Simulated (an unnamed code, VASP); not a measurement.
**Two plane-wave programs on Hg**

INCAR

```
PREC = Accurate
ENCUT = 500
EDIFF = 1E-7
ISMEAR = -1
SIGMA = 0.1
LREAL = F
LASPH = T
NELM = 120
ALGO = Normal
ISIF = 3
LWAVE = F
LCHARG = F
GGA = RP
IBRION = 2
NSW = 80
EDIFFG = -0.01
GGA_COMPAT = F
NELMIN = 4
```

KPOINTS

```
regular mesh
0
Gamma
  11 11 11
```

The input POSCAR:

```
Hg
1.0
    2.9208326038      0.0000000000      0.0000000000
    0.0000000000      2.9208326038      0.0000000000
    0.0000000000      0.0000000000      2.9208326038
Hg
1
Direct
    0.0000000000      0.0000000000      0.0000000000
```

Input for the unnamed code:

```yaml
crystal:
  lattice:
    - [2.9208326038, 0.0, 0.0]
    - [0.0, 2.9208326038, 0.0]
    - [0.0, 0.0, 2.9208326038]
  atoms:
    - { symbol: Hg, position: [0.0, 0.0, 0.0] }
hamiltonian:
  xc: rpbe
  pseudopotentials:
    kind: paw
    paw:
      Hg: "pseudopotentials/Hg.paw"
basis:
  ecutwfc: 420
  fft_grid_basis: typed
kpoints:
  mp_grid: { grid: [11, 11, 11], shift: [0, 0, 0] }
magnetization:
  spin_polarized: false
scf:
  occupations: { method: fermi_dirac, width: 0.1 }
relax:
  max_steps: 60
  f_tol: 0.01
  cell: {}
```

Alike in both runs: task relaxation of cell and atoms; functional RPBE; k mesh 11 × 11 × 11; occupations fermi-dirac, width 0.1 eV; no spin polarisation.

```csv
,VASP,unnamed code
version,VASP 6.6.1,unnamed code
potentials or method,"VASP PAW PBE potentials, release 64 (Hg_sv_GW), cutoff 500 eV","plane waves (420 eV) with PAW, scalar-relativistic"
valence electrons in the cell,20,20
```

```tsv
	VASP	unnamed code	unnamed code less VASP
relaxed volume (Å³/atom)	29.77	115.07	+85.293
relaxed cell length with the largest relative difference (Å)	3.099	4.864	+1.7645
```

VASP's potentials were made for PBE, not for RPBE. One of these differences is far larger than is usual between the two programs; its cause wasn't traced.

Neither program's run includes spin-orbit coupling. Noted on VASP's run: the volume moved by over 15 %.
